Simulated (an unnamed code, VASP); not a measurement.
## Zr2N: VASP beside the unnamed code

Contents of INCAR:

```
SYSTEM = Zr2N
  PREC = Accurate
  ENCUT = 520
  EDIFF = 1E-7
  ISMEAR = 0
  SIGMA = 0.1
  LREAL = .FALSE.
  LASPH = .TRUE.
  NELM = 60
  ALGO = Normal
  ISIF = 2
  LWAVE = .FALSE.
  LCHARG = .TRUE.
  GGA = PE
  LELF = .TRUE.
  LVHAR = .TRUE.
  NBANDS = 38
```

The input KPOINTS:

```
Automatic mesh
0
G
  4 4 4
  0 0 0
```

Contents of POSCAR:

```
Zr2N
1.0
    3.9319453600      0.0000000000      0.0000000000
    0.0000000000      3.9319453600      0.0000000000
    0.0000000000      0.0000000000      6.3665628200
Zr N
4 2
Direct
    0.0000000000      0.5000000000      0.8446882400
    0.5000000000      0.0000000000      0.3446882400
    0.0000000000      0.5000000000      0.1553117600
    0.5000000000      0.0000000000      0.6553117600
    0.5000000000      0.5000000000      0.0000000000
    0.5000000000      0.5000000000      0.5000000000
```

Input for the unnamed code:

```yaml
crystal:
  lattice:
    - [3.93194536, 0.0, 0.0]
    - [0.0, 3.93194536, 0.0]
    - [0.0, 0.0, 6.36656282]
  atoms:
    - { symbol: Zr, position: [0.0, 0.5, 0.84468824] }
    - { symbol: Zr, position: [0.5, 0.0, 0.34468824] }
    - { symbol: Zr, position: [0.0, 0.5, 0.15531176] }
    - { symbol: Zr, position: [0.5, 0.0, 0.65531176] }
    - { symbol: "N", position: [0.5, 0.5, 0.0] }
    - { symbol: "N", position: [0.5, 0.5, 0.5] }
basis:
  ecutwfc: 420
kpoints:
  mp_grid: { grid: [4, 4, 4] }
hamiltonian:
  xc: pbe
scf:
  occupations: { method: gaussian, width: 0.1 }
  lower_state_search: "off"
output:
  forces: true
  stress: true
  eigenvalues: true
```

Alike in both runs: task single point; functional PBE; k mesh 4 × 4 × 4; occupations gaussian, width 0.1 eV; no spin polarisation.

|  | VASP | unnamed code |
| --- | --- | --- |
| version | VASP 6.6.1 | unnamed code |
| potentials or method | VASP PAW PBE potentials, release 64 (Zr_sv, N), cutoff 520 eV | scalar-relativistic, plane waves, PAW |
| valence electrons in the cell | 58 | 58 |

|  | VASP | unnamed code | unnamed code less VASP |
| --- | --- | --- | --- |
| gap on the k mesh at the Fermi level (eV) | none | none | - |
| rms of the force components (eV/Å) | 6.014 | 5.833 | -0.1804 |

Atom by atom the forces differ by 0.180 eV/Å (rms over components). A gap of «none» marks a metal or a gap that the smearing closes.

The k mesh is coarse, so the values compare programs but aren't converged.

How long it took:

- unnamed code: 1.6 s of wall time on 1 thread of an AMD EPYC 9R45 (Zen 5), started by `dft run input.yaml --threads 1 --pin off --max-ram 2560MiB --backend cpu --events-out ev --progress --plain --runs-dir out`.

Each run was timed once on a host shared with other jobs, which can slow it. A time includes anything else that the run computed. The unnamed code was a development build. These times show the scale of the cost.
